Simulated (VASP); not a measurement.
Crystal: Ni.

```
CELL_PARAMETERS angstrom
0.00000 1.71044 1.71044
1.71044 0.00000 1.71044
1.71044 1.71044 0.00000
ATOMIC_POSITIONS crystal
Ni 0.00000 0.00000 0.00000
```

Program: VASP 6.6.1. Alike in all runs: task single point; level LDA; potentials or basis VASP PAW LDA potentials, release 64 (Ni); no spin polarisation; cell as given; cutoff (eV) 600.

**Question.** Order these runs on this cell by their pressure, lowest first.
A. k mesh 4 × 4 × 4; smearing fermi-dirac 0.1 eV
B. k mesh 16 × 16 × 16; smearing fermi-dirac 0.2 eV
C. k mesh 16 × 16 × 16; smearing methfessel-paxton 0.03 eV
D. k mesh 16 × 16 × 16; smearing fermi-dirac 0.3 eV
E. k mesh 16 × 16 × 16; smearing fermi-dirac 0.6 eV

**Answer.** A (-2.7 GPa), C (-0.8 GPa), B (1.1 GPa), D (2.7 GPa), E (9.8 GPa).

Caveats: some runs use coarse meshes; the run has no spin polarisation.

Cost: 5 timed runs behind this (LDA single point) took 3.6 to 27 s of wall time each (median 23 s), on one MPI rank of Intel Xeon 6975P-C or Intel Xeon 8259CL. Launch command: `mpirun -np 1 vasp_std > vasp.out`. The hosts were shared with other jobs.
